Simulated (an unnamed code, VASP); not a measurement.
**Two plane-wave programs on Ti3Al**

```
Ti Al
1.0
     0.00000    3.23178    3.23178
     3.23178    0.00000    3.23178
     3.23178    3.23178    0.00000
Ti Al
3 1
Cartesian
  4.8477 4.8477 4.8477
  1.6159 1.6159 1.6159
  0.0000 0.0000 0.0000
  3.2318 3.2318 3.2318
```

Alike in both runs: task relaxation of cell and atoms; functional LDA; k mesh 6 × 6 × 6; occupations gaussian, width 0.1 eV; no spin polarisation.

```csv
,VASP,unnamed code
version,VASP 6.6.1,unnamed code
potentials or method,"VASP PAW LDA potentials, release 64 (Ti_sv, Al), cutoff 600 eV","scalar-relativistic, plane waves, PAW"
valence electrons in the cell,39,39
```

VASP gave:

| Quantity | Value |
| --- | --- |
| gap on the k mesh at the Fermi level, each at its own relaxed structure (eV) | none |
| relaxed volume (Å³/atom) | 15.60 |
| relaxed cell length with the largest relative difference (Å) | 4.452 |

Task: What did the unnamed code give for the same quantities?

Result: gap on the k mesh at the Fermi level, each at its own relaxed structure (eV): none; relaxed volume (Å³/atom): 15.59; relaxed cell length with the largest relative difference (Å): 4.451.

LDA's correlation is that of Perdew and Zunger in VASP and of Perdew and Wang (1992) in the unnamed code. A gap of «none» marks a metal or a gap that the smearing closes.

Time and hardware:

- unnamed code: 1.9 s of wall time on 4 threads of an Intel Xeon 6975P-C (Granite Rapids), started by `dft run input.yaml --threads 4 --pin off --max-ram 10240MiB --backend cpu --events-out ev --progress --plain --runs-dir out`.

Each time is that of a single run on a host shared with other jobs, which can slow it. The unnamed code's time covers its whole relaxation, of 5 steps. The unnamed code was a development build. These times show the scale of the cost.
